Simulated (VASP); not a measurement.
Write the native input for VASP 6.6.1 that does the following.

| Quantity | Value |
| --- | --- |
| Task | single point |
| Functional | PBE |
| Potentials or basis | VASP PAW PBE potentials, release 64 (Al) |
| Cutoff | 520 eV |
| k mesh | 2 × 2 × 1 |
| Occupations | fermi-dirac, width 0.05 eV |
| Spin | no spin polarisation |
| Dipole correction | no |
| Further INCAR settings | LREAL = Auto; ALGO = Normal; EDIFF = 1e-06; NBANDS = 62 |

The structure of Al lies in POSCAR:

```
Al
1.0
    8.5913470000      0.0000000000      0.0000000000
    4.2956740000      7.4403250000      0.0000000000
    0.0000000000      0.0000000000     15.6765370000
Al
28
Direct
    0.1111123195      0.1111107378      0.0637895984
    0.4444477091      0.1111107378      0.0637895984
    0.7777830988      0.1111107378      0.0637895984
    0.1111138883      0.4444429511      0.0637895984
    0.4444492779      0.4444429511      0.0637895984
    0.7777730280      0.4444429511      0.0637895984
    0.1111154570      0.7777751644      0.0637895984
    0.4444508467      0.7777751644      0.0637895984
    0.7777745968      0.7777751644      0.0637895984
   -0.0506213346      0.1275481918      0.2183709323
    0.3130216945      0.1097667105      0.2112201183
    0.5443172516      0.2216838646      0.2617925120
   -0.0327397920      0.4398329374      0.2603955198
    0.2474657127      0.5280280095      0.2017920157
    0.5862574977      0.4854089035      0.1942393272
   -0.1240286458      0.8699619976      0.2217772969
    0.2597036456      0.8250849257      0.2270335598
    0.6320727717      0.7493221062      0.1966186792
    0.0783967655     -0.0892837342      0.3981938103
    0.3358169552      0.0929260483      0.3894865301
    0.7110252685     -0.0264370172      0.3823739899
    0.0067992477      0.3595676264      0.4231801960
    0.5011173613      0.2843155373      0.4732996835
    0.7856244260      0.2665071754      0.3650997666
   -0.0156797298      0.6794998874      0.3655271569
    0.3871662911      0.5701363852      0.3695267647
    0.6102844944      0.6858840172      0.3653166512
   -0.2964427627      0.5336863645      0.5076695191
```

One way to write it, as run:

INCAR

```
SYSTEM = Al
  ALGO = Normal
  EDIFF = 1E-6
  ENCUT = 520
  GGA = PE
  ISIF = 2
  ISMEAR = -1
  LASPH = .TRUE.
  LCHARG = .FALSE.
  LREAL = Auto
  LWAVE = .FALSE.
  NBANDS = 62
  NELM = 60
  PREC = Accurate
  SIGMA = 0.05
```

KPOINTS

```
k-points
0
G
  2 2 1
  0 0 0
```

Potentials or basis: VASP PAW PBE potentials, release 64 (Al).

Launch:

```sh
$ cat potpaw_PBE.64/Al/POTCAR > POTCAR
$ mpirun -np 1 vasp_std > vasp.out
```

It gave:

```
Largest force          : 2.016 eV/Å
Band gap on the k mesh : zero (bands 42 and 43 overlap by 0.21 eV)
```

Caveat: the k points lie up to 0.42 Å⁻¹ apart; the atoms stand as in a frame of molecular dynamics; there is no dipole correction, which matters where the two faces differ.

Run time: 12 min on 1 thread of Intel Xeon 8259CL, on a shared host, peak memory 0.91 GiB.
